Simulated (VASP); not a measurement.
Wanted: the native input for a VASP 6.6.1 run.

```yaml
Task: relaxation of cell and atoms
Functional: r2SCAN
Potentials_or_basis: VASP PAW PBE potentials, release 64 (Hf_pv, O)
Cutoff: 660 eV
k_mesh: 8 × 8 × 8
Occupations: gaussian, width 0.02 eV
Spin: no spin polarisation
Dipole_correction: no
Further_INCAR_settings: ALGO = Normal; EDIFF = 1e-07; IBRION = 2; EDIFFG = -0.002; NSW = 100; ISIF = 3
```

Crystal: HfO2.

```
Hf O
1.0
     0.00000    2.51608    2.51608
     2.51608    0.00000    2.51608
     2.51608    2.51608    0.00000
Hf O
1 2
Direct
  0.00000 0.00000 0.00000
  0.75000 0.75000 0.75000
  0.25000 0.25000 0.25000
```

One way to write it, as run:

POSCAR

```
HfO2
1.0
    0.0000000000      2.5160796100      2.5160796100
    2.5160796100      0.0000000000      2.5160796100
    2.5160796100      2.5160796100      0.0000000000
Hf O
1 2
Direct
    0.0000000000      0.0000000000      0.0000000000
    0.7500000000      0.7500000000      0.7500000000
    0.2500000000      0.2500000000      0.2500000000
```

INCAR.step1

```
PREC = Accurate ; ENCUT = 660
ISMEAR = 0 ; SIGMA = 0.02
LREAL = False ; LASPH = True
NELM = 120 ; GGA = PE
ALGO = Normal ; EDIFF = 1E-5
LWAVE = True ; LCHARG = False
GGA_COMPAT = False ; IBRION = 2
ISIF = 3 ; EDIFFG = -0.005
NELMIN = 4 ; NSW = 100
```

INCAR.step2

```
PREC = Accurate ; ENCUT = 660
EDIFF = 1E-7 ; ISMEAR = 0
SIGMA = 0.02 ; LREAL = False
LASPH = True ; NELM = 120
ALGO = Normal ; ISIF = 3
LWAVE = False ; LCHARG = False
METAGGA = R2SCAN ; LMIXTAU = True
IBRION = 2 ; NSW = 100
EDIFFG = -0.002 ; ISTART = 1
GGA_COMPAT = False ; NELMIN = 4
```

KPOINTS

```
Automatic mesh
0
Gamma
  8 8 8
```

Potentials or basis: VASP PAW PBE potentials, release 64 (Hf_pv, O).

The run is started by

```sh
$ cat potpaw_PBE.64/Hf_pv/POTCAR potpaw_PBE.64/O/POTCAR > POTCAR
$ cp INCAR.step1 INCAR
$ mpirun -np 1 vasp_std > vasp.out
$ cp INCAR.step2 INCAR
$ mpirun -np 1 vasp_std > vasp.out
```

Results of the run:

The relaxed volume is 10.61 Å³/atom and the relaxed cell is a = 3.558 Å, b = 3.558 Å, c = 3.558 Å, α = 60.00°, β = 60.00°, γ = 60.00°. The space group after relaxing (to 0.1 Å) is Fm-3m (No. 225), the energy gained by relaxing is 0.0 meV/atom and the ionic steps are 4. The pressure after relaxing is 0.0 GPa. The band gap on the k mesh is 4.37 eV.

Caveat: the PAW data sets were made with another functional, which shifts forces and pressure a little; spin-orbit coupling is left out, which moves the levels of the heavy elements.

Run time: 4.3 min on 1 thread of Intel Xeon 8481C, with other jobs on the host, peak memory 0.19 GiB.
